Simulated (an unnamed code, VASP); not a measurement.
Y3Nb in VASP and in the unnamed code

```
Y Nb
1.0
     4.78644    0.00000    0.00000
     0.00000    4.78644    0.00000
     0.00000    0.00000    4.78644
Y Nb
3 1
Direct
  0.00000 0.50000 0.50000
  0.50000 0.00000 0.50000
  0.50000 0.50000 0.00000
  0.00000 0.00000 0.00000
```

Alike in both runs: functional PBE; k mesh 10 × 10 × 10; occupations gaussian, width 0.1 eV; no spin polarisation.

The unnamed code relaxed the structure, and its values are those at the end. VASP's run is a single point on that final structure, the one shown.

|  | VASP | unnamed code |
| --- | --- | --- |
| version | VASP 6.6.1 | unnamed code |
| potentials or method | VASP PAW PBE potentials, release 64 (Y_sv, Nb_sv) | scalar-relativistic, plane waves, PAW |
| plane-wave cutoff (eV) | 520 | 420 |
| valence electrons in the cell | 46 | 46 |

```csv
,VASP,unnamed code,unnamed code less VASP
gap on the k mesh at the Fermi level (eV),none,none,-
pressure (GPa),-0.2,0.0,+0.17
```

A gap of «none» marks a metal or a gap that the smearing closes.

How long it took:

- unnamed code: 18 s of wall time on 1 thread of an Intel Xeon 6975P-C (Granite Rapids), started by `dft run input.yaml --threads 1 --pin off --max-ram 2560MiB --backend cpu --events-out ev --progress --plain --runs-dir out`.

Each time is that of a single run on a host shared with other jobs, which can slow it. The unnamed code's time covers its whole relaxation, of 4 steps. The unnamed code was a development build.
